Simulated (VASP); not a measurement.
# InP in VASP: settings compared

The runs below take InP through single point, with RPBE, LDA.

Program: VASP 6.6.1. These are calculated values, not measurements. Logs are shortened: lines on timing, memory, paths and dates and some standing lists are left out, and cuts for length are marked.

**1. The cell of the first run**

The cell holds a slab with vacuum, 2 atoms: a = 4.345 Å, b = 4.345 Å, c = 28.000 Å, α = 90.00°, β = 90.00°, γ = 120.00°.

**2. Single point, RPBE**

Contents of INCAR:

```
SYSTEM = InP
ALGO = Normal
DIPOL = 0.5 0.5 0.500
EDIFF = 1E-6
ENCUT = 400
GGA = RP
GGA_COMPAT = .FALSE.
IDIPOL = 3
ISIF = 2
ISMEAR = 0
LASPH = .TRUE.
LCHARG = .FALSE.
LDIPOL = .TRUE.
LREAL = .FALSE.
LWAVE = .FALSE.
NBANDS = 16
NELM = 120
NELMDL = -8
PREC = Accurate
SIGMA = 0.02
```

Contents of KPOINTS:

```
k-points
0
G
  9 9 1
  0 0 0
```

Contents of POSCAR:

```
InP
1.0
    4.3450000000      0.0000000000      0.0000000000
   -2.1725000000      3.7628803794      0.0000000000
    0.0000000000      0.0000000000     28.0000000000
In P
1 1
Direct
    0.3333333333      0.6666666667      0.5000000000
    0.6666666667      0.3333333333      0.5000000000
```

Potentials or basis: VASP PAW PBE potentials, release 64 (In_d, P).

Launch:

```bash
$ cat potpaw_PBE.64/In_d/POTCAR potpaw_PBE.64/P/POTCAR > POTCAR
$ mpirun -np 1 vasp_std > vasp.out
```

OUTCAR:

```text
SYSTEM = InP
   EDIFF = 1E-6
   ENCUT = 400
   GGA = RP
   ISIF = 2
   ISMEAR = 0
   LASPH = .TRUE.
   LREAL = .FALSE.
   NELM = 120
   NELMDL = -8
   PREC = Accurate

 ion  position               nearest neighbor table
   1  0.333  0.667  0.500-   2 2.51   2 2.51   2 2.51
   2  0.667  0.333  0.500-   1 2.51   1 2.51   1 2.51

  LATTYP: Found a hexagonal cell.
 ALAT       =     4.3450000000
 C/A-ratio  =     6.4441887227

  Lattice vectors:

 A1 = (   4.3450000000,   0.0000000000,   0.0000000000)
 A2 = (  -2.1725000000,   3.7628803794,   0.0000000000)
 A3 = (   0.0000000000,   0.0000000000,  28.0000000000)

Analysis of symmetry for initial positions (statically):
=====================================================================
 Subroutine PRICEL returns:
 Original cell was already a primitive cell.

 Routine SETGRP: Setting up the symmetry group for a
 hexagonal supercell.

 Subroutine GETGRP returns: Found 12 space group operations
 (whereof 12 operations were pure point group operations)
 out of a pool of 24 trial point group operations.

The static configuration has the point symmetry D_3h.

Analysis of symmetry for dynamics (positions and initial velocities):
=====================================================================
 Subroutine PRICEL returns:
 Original cell was already a primitive cell.

 Routine SETGRP: Setting up the symmetry group for a
 hexagonal supercell.

 Subroutine GETGRP returns: Found 12 space group operations
 (whereof 12 operations were pure point group operations)
 out of a pool of 24 trial point group operations.

The dynamic configuration has the point symmetry D_3h.

 Subroutine INISYM returns: Found 12 space group operations
 (whereof 12 operations are pure point group operations),
 and found     1 'primitive' translations

----------------------------------------------------------------------------------------

                                     Primitive cell

  volume of cell :     457.7920

  direct lattice vectors                    reciprocal lattice vectors
     4.345000000  0.000000000  0.000000000     0.230149597  0.132876932  0.000000000
    -2.172500000  3.762880379  0.000000000     0.000000000  0.265753864  0.000000000
     0.000000000  0.000000000 28.000000000     0.000000000  0.000000000  0.035714286

  length of vectors
     4.345000000  4.345000000 28.000000000     0.265753864  0.265753864  0.035714286

  position of ions in fractional coordinates (direct lattice)
     0.333333333  0.666666667  0.500000000
     0.666666667  0.333333333  0.500000000

  ion indices of the primitive-cell ions
   primitive index   ion index
                 1           1
                 2           2

----------------------------------------------------------------------------------------

 KPOINTS: k-points

Automatic generation of k-mesh.
 Grid dimensions read from file:
 generate k-points for:    9    9    1

 Generating k-lattice:

  Cartesian coordinates                     Fractional coordinates (reciprocal lattice)
     0.025572177  0.014764104  0.000000000     0.111111111 -0.000000000  0.000000000
     0.000000000  0.029528207  0.000000000     0.000000000  0.111111111  0.000000000
     0.000000000  0.000000000  0.035714286     0.000000000  0.000000000  1.000000000

  Length of vectors
     0.029528207  0.029528207  0.035714286

  Shift w.r.t. Gamma in fractional coordinates (k-lattice)
     0.000000000  0.000000000  0.000000000

 Subroutine IBZKPT returns following result:
 ===========================================

 Found     12 irreducible k-points:

 Following reciprocal coordinates:
            Coordinates               Weight
  0.000000  0.000000  0.000000      1.000000
  0.111111  0.000000  0.000000      6.000000
  0.222222  0.000000  0.000000      6.000000
  0.333333  0.000000  0.000000      6.000000
  0.444444  0.000000  0.000000      6.000000
  0.111111  0.111111  0.000000      6.000000
  0.222222  0.111111  0.000000     12.000000
  0.333333  0.111111  0.000000     12.000000
  0.444444  0.111111  0.000000      6.000000
  0.222222  0.222222  0.000000      6.000000
  0.333333  0.222222  0.000000     12.000000
  0.333333  0.333333  0.000000      2.000000
   k-points           NKPTS =     12   k-points in BZ     NKDIM =     12   number of bands    NBANDS=     16
   number of dos      NEDOS =    301   number of ions     NIONS =      2
   total plane-waves  NPLWV = 150528
   dimension x,y,z NGX =    28 NGY =   28 NGZ =  192
   dimension x,y,z NGXF=    56 NGYF=   56 NGZF=  384
   ions per type =               1   1
   NGX,Y,Z   is equivalent  to a cutoff of  10.71, 10.71, 11.40 a.u.
   NGXF,Y,Z  is equivalent  to a cutoff of  21.43, 21.43, 22.80 a.u.
 SYSTEM =  InP
   PREC   = accura    normal or accurate (medium, high low for compatibility)
   ISTART =      0    job   : 0-new  1-cont  2-samecut
   ICHARG =      2    charge: 1-file 2-atom 10-const
   ISPIN  =      1    spin polarized calculation?
   LNONCOLLINEAR =      F non collinear calculations
   LSORBIT =      F    spin-orbit coupling
   LASPH  =      T    aspherical Exc in radial PAW
   ENCUT  =  400.0 eV  29.40 Ry    5.42 a.u.   7.09  7.09 45.66*2*pi/ulx,y,z
   NELM   =    120;   NELMIN=  2; NELMDL= -8     # of ELM steps
   EDIFF  = 0.1E-05   stopping-criterion for ELM
   LREAL  =      F    real-space projection
   EDIFFG = 0.1E-04   stopping-criterion for IOM
   NSW    =      0    number of steps for IOM
   IBRION =     -1    ionic relax: 0-MD 1-quasi-New 2-CG
   NFREE  =      0    steps in history (QN), initial steepest desc. (CG)
   ISIF   =      2    stress and relaxation
   ISYM   =      2    0-nonsym 1-usesym 2-fastsym
   POTIM  = 0.5000    time-step for ionic-motion
   TEBEG  =    0.0;   TEEND  =   0.0 temperature during run
   PSTRESS=    0.0 pullay stress
   NELECT =      18.0000    total number of electrons
   NUPDOWN=      -1.0000    fix difference up-down
   EMIN   =  10.00;   EMAX   =-10.00  energy-range for DOS
   EFERMI =   0.00;   METHOD = LEGACY
   ISMEAR =     0;   SIGMA  =   0.02  broadening in eV -4-tet -1-fermi 0-gaus
   EFERMI_NEDOS =   21; number of points for ismear=-14 and -15
   IALGO  =     38    algorithm
   IMIX   =      4    mixing-type and parameters
     AMIX     =   0.40;   BMIX     =  1.00
     AMIX_MAG =   1.60;   BMIX_MAG =  1.00
  volume/ion in A,a.u.               =     228.90      1544.67
  Fermi-wavevector in a.u.,A,eV,Ry     =   0.556685  1.051982  4.216422  0.309898
  Thomas-Fermi vector in A             =   1.590958
   LORBIT       =      0    0 simple, 1 ext, 2 COOP (PROOUT), +10 PAW based schemes
   GGA     = RP    functional components
   LHFCALC =     F    Hartree Fock is set to
   AEXX    =    0.0000 exact exchange contribution
   IVDW    =     0    specifies the selected vdW correction
   LEPSILON=     F    determine dielectric tensor
   LRPA    =     F    only Hartree local field effects (RPA)
 non-spin polarized calculation
 Gauss-broadening in eV      SIGMA  =   0.02
  energy-cutoff  :      400.00
  volume of cell :      457.79
 maximum number of plane-waves:      8385
   NGX = 15   NGY = 15   NGZ = 91

 number of electron      17.9999993 magnetization

 dipolmoment           0.000000      0.000000      0.000000 electrons x Angstroem

 Free energy of the ion-electron system (eV)
  ---------------------------------------------------
  ext. energy  EPLUGINS =         0.00000000
  ---------------------------------------------------
  free energy    TOTEN  =        -6.98463073 eV

  energy without entropy =       -6.98456678  energy(sigma->0) =       -6.98459875

 E-fermi :  -3.8378     XC(G=0):  -1.5011

 val. band max:       -3.8668380936   @ k =   0.3333   0.3333   0.0000
 cond. band min:      -3.8130470961   @ k =   0.0000   0.0000   0.0000
 fundamental gap:      0.0537909974
 Fermi energy:        -3.8377992722

 k-point     1 :       0.0000    0.0000    0.0000
  band No.  band energies     occupation
      1     -18.3726      2.00000
      2     -18.2070      2.00000
      3     -18.2070      2.00000
      4     -18.1525      2.00000
      5     -18.1525      2.00000
      6     -13.9657      2.00000
[... 8 lines left out ...]
     15       1.1680      0.00000
     16       1.4181      0.00000

 k-point     2 :       0.1111    0.0000    0.0000
  band No.  band energies     occupation
      1     -18.3658      2.00000
      2     -18.2105      2.00000
      3     -18.1996      2.00000
      4     -18.1549      2.00000
      5     -18.1530      2.00000
      6     -13.8749      2.00000
[... 8 lines left out ...]
     15       1.3000      0.00000
     16       1.4569      0.00000

 k-point     3 :       0.2222    0.0000    0.0000
  band No.  band energies     occupation
      1     -18.3503      2.00000
      2     -18.2182      2.00000
      3     -18.1806      2.00000
      4     -18.1608      2.00000
      5     -18.1543      2.00000
      6     -13.6151      2.00000
[... 8 lines left out ...]
     15       1.6970      0.00000
     16       2.0368      0.00000

 k-point     4 :       0.3333    0.0000    0.0000
  band No.  band energies     occupation
      1     -18.3357      2.00000
      2     -18.2244      2.00000
      3     -18.1676      2.00000
      4     -18.1588      2.00000
      5     -18.1557      2.00000
      6     -13.2430      2.00000
[... 8 lines left out ...]
     15       2.3980      0.00000
     16       2.7513      0.00000

 k-point     5 :       0.4444    0.0000    0.0000
  band No.  band energies     occupation
      1     -18.3288      2.00000
      2     -18.2262      2.00000
      3     -18.1720      2.00000
      4     -18.1567      2.00000
      5     -18.1445      2.00000
      6     -12.9222      2.00000
[... 8 lines left out ...]
     15       3.2515      0.00000
     16       3.5124      0.00000

 k-point     6 :       0.1111    0.1111    0.0000
  band No.  band energies     occupation
      1     -18.3543      2.00000
      2     -18.2165      2.00000
      3     -18.1863      2.00000
      4     -18.1589      2.00000
      5     -18.1541      2.00000
      6     -13.6991      2.00000
[... 8 lines left out ...]
     15       1.5593      0.00000
     16       1.8692      0.00000

 k-point     7 :       0.2222    0.1111    0.0000
  band No.  band energies     occupation
      1     -18.3373      2.00000
      2     -18.2249      2.00000
      3     -18.1668      2.00000
      4     -18.1648      2.00000
      5     -18.1559      2.00000
      6     -13.3779      2.00000
[... 8 lines left out ...]
     15       2.0852      0.00000
     16       2.5084      0.00000

 k-point     8 :       0.3333    0.1111    0.0000
  band No.  band energies     occupation
      1     -18.3238      2.00000
      2     -18.2301      2.00000
      3     -18.1700      2.00000
      4     -18.1575      2.00000
      5     -18.1506      2.00000
      6     -13.0111      2.00000
[... 8 lines left out ...]
     15       2.8739      0.00000
     16       3.1275      0.00000

 k-point     9 :       0.4444    0.1111    0.0000
  band No.  band energies     occupation
      1     -18.3191      2.00000
      2     -18.2314      2.00000
      3     -18.1720      2.00000
      4     -18.1581      2.00000
      5     -18.1444      2.00000
      6     -12.8284      2.00000
[... 8 lines left out ...]
     15       3.6138      0.00000
     16       3.7725      0.00000

 k-point    10 :       0.2222    0.2222    0.0000
  band No.  band energies     occupation
      1     -18.3174      2.00000
      2     -18.2351      2.00000
      3     -18.1684      2.00000
      4     -18.1586      2.00000
      5     -18.1543      2.00000
      6     -13.0471      2.00000
[... 8 lines left out ...]
     15       2.7377      0.00000
     16       2.9153      0.00000

 k-point    11 :       0.3333    0.2222    0.0000
  band No.  band energies     occupation
      1     -18.2997      2.00000
      2     -18.2445      2.00000
      3     -18.1703      2.00000
      4     -18.1608      2.00000
      5     -18.1484      2.00000
      6     -12.7738      2.00000
[... 8 lines left out ...]
     15       3.4640      0.00000
     16       3.6306      0.00000

 k-point    12 :       0.3333    0.3333    0.0000
  band No.  band energies     occupation
      1     -18.2761      2.00000
      2     -18.2631      2.00000
      3     -18.1696      2.00000
      4     -18.1629      2.00000
      5     -18.1489      2.00000
      6     -12.6688      2.00000
[... 8 lines left out ...]
     15       3.2903      0.00000
     16       3.7731      0.00000

------------------------ aborting loop because EDIFF is reached ----------------------------------------

 vacuum level on the upper side and lower side of the slab       (xc-potential included)        -0.008        -0.008

  FORCE on cell =-STRESS in cart. coord.  units (eV):
  Direction    XX          YY          ZZ          XY          YZ          ZX
  --------------------------------------------------------------------------------------
  -------------------------------------------------------------------------------------
  Total       -0.9032582     -0.9032582     -0.0213872      0.0000000      0.0000000     -0.0000000
  in kB       -3.1612168     -3.1612168     -0.0748508      0.0000000      0.0000000     -0.0000000
  external PRESSURE =      -2.1324282 kB  Pullay stress =       0.0000000 kB

 VOLUME and BASIS-vectors are now :
 -----------------------------------------------------------------------------
  energy-cutoff  :      400.00
  volume of cell :      457.79
      direct lattice vectors                 reciprocal lattice vectors
     4.345000000  0.000000000  0.000000000     0.230149597  0.132876932  0.000000000
    -2.172500000  3.762880379  0.000000000     0.000000000  0.265753864  0.000000000
     0.000000000  0.000000000 28.000000000     0.000000000  0.000000000  0.035714286

 POSITION                                       TOTAL-FORCE (eV/Angst)
 -----------------------------------------------------------------------------------
     -0.00000      2.50859     14.00000         0.000000      0.000000      0.000000
      2.17250      1.25429     14.00000        -0.000000      0.000000      0.000000
 -----------------------------------------------------------------------------------
    total drift:                               -0.000000      0.000000     -0.000000

  FREE ENERGIE OF THE ION-ELECTRON SYSTEM (eV)
  ---------------------------------------------------
  free  energy   TOTEN  =        -6.9846307321 eV

  energy  without entropy=       -6.9845667764  energy(sigma->0) =       -6.98459875

 vacuum level on the upper side and lower side of the slab         1.114         1.114
```

Wall time 2.8 min (1 thread of Intel Xeon 8481C, shared host); peak memory 0.4 GiB.

What came out:

```
Free energy            : -6.9846 eV
Band gap on the k mesh : 0.05 eV (least direct gap 0.74 eV)
```

Caveat: semilocal functionals underestimate gaps, and a narrow one can read as zero; the PAW data sets were made with another functional, which shifts forces and pressure a little; spin-orbit coupling is left out, which moves the levels of the heavy elements.

**3. Single point, LDA**

This run uses another cell than the first one.

Contents of INCAR:

```
SYSTEM = InP
PREC = Accurate
ENCUT = 400
EDIFF = 1E-6
ISMEAR = 0
SIGMA = 0.02
LREAL = .False.
LASPH = .True.
NELM = 120
ALGO = Normal
ISIF = 2
LWAVE = .False.
LCHARG = .False.
LDIPOL = .True.
IDIPOL = 3
DIPOL = 0.5 0.5 0.500
NBANDS = 16
GGA_COMPAT = .False.
NELMDL = -8
```

Contents of KPOINTS:

```
Automatic mesh
0
Gamma
  9 9 1
  0 0 0
```

Contents of POSCAR:

```
InP
1.0
    4.1450000000      0.0000000000      0.0000000000
   -2.0725000000      3.5896752987      0.0000000000
    0.0000000000      0.0000000000     28.0000000000
In P
1 1
Direct
    0.3333333333      0.6666666667      0.5000000000
    0.6666666667      0.3333333333      0.5000000000
```

Potentials or basis: VASP PAW LDA potentials, release 64 (In_d, P).

Launch:

```bash
$ cat potpaw_LDA.64/In_d/POTCAR potpaw_LDA.64/P/POTCAR > POTCAR
$ mpirun -np 1 vasp_std > vasp.out
```

Wall time 85 s (1 thread of Intel Xeon 8481C, shared host); peak memory 0.31 GiB.

It converged, with:

- Free energy: -8.5044 eV
- Band gap on the k mesh: 0.75 eV (least direct gap 1.27 eV)

Levels at points of the mesh, in eV from the valence-band top:
```
           k point  band 7  band 8  band 9  band 10  band 11  band 12
(0.00, 0.00, 0.00)   -1.95   -0.52   -0.52     0.75     4.30     4.66
```

Caveat: semilocal functionals underestimate gaps, and a narrow one can read as zero; spin-orbit coupling is left out, which moves the levels of the heavy elements.

(Continued in part 2 of 2.)
